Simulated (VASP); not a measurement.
The system is CeCr2B2C.

```
CELL_PARAMETERS angstrom
3.76288 0.00000 0.00000
0.00000 3.76288 0.00000
0.00000 0.00000 4.95624
ATOMIC_POSITIONS crystal
Ce 0.00000 0.00000 0.00000
B 0.50000 0.50000 0.22400
B 0.50000 0.50000 0.77600
Cr 0.00000 0.50000 0.50000
Cr 0.50000 0.00000 0.50000
C 0.00000 0.00000 0.50000
```

Base run:

| Item | Value |
| --- | --- |
| Program | VASP 6.6.1 |
| Functional | revPBE |
| Potentials or basis | VASP PAW PBE potentials, release 64 (Ce, B, Cr_pv, C) |
| Cutoff | 520 eV |
| k mesh | 5 × 5 × 4 |
| Occupations | fermi-dirac, width 0.1 eV |
| Spin | no spin polarisation |

Its results: band gap on the k mesh zero (bands 23 and 24 overlap by 0.37 eV); pressure 3.3 GPa; largest force 0.331 eV/Å.

Problem. The run is repeated on the same cell with these changes: functional from revPBE to LDA; potentials or basis from VASP PAW PBE potentials, release 64 (Ce, B, Cr_pv, C) to VASP PAW LDA potentials, release 64 (Ce, B, Cr_pv, C). What comes out?

Solution. Band gap on the k mesh zero (bands 23 and 24 overlap by 0.38 eV); pressure -9.3 GPa; largest force 0.099 eV/Å.

Caveats: spin-orbit coupling is left out, which moves the levels of the heavy elements; the run has no spin polarisation; semilocal functionals describe open f shells poorly, which spoils levels, moments and volumes; the cell stands under pressure (at least some runs); the PAW data sets were made with another functional, which shifts forces and pressure a little (at least some runs); the cell stands under tension (at least some runs).

Wall-clock times with 6 atoms in the input: revPBE single point, 76 s; LDA single point, 1.7 min. They ran on one MPI rank of AMD EPYC 7R43 (Zen 3). Launch command: `mpirun -np 1 vasp_std > vasp.out`. This isn't a like-for-like benchmark. The hosts were shared with other jobs, which can slow a run.
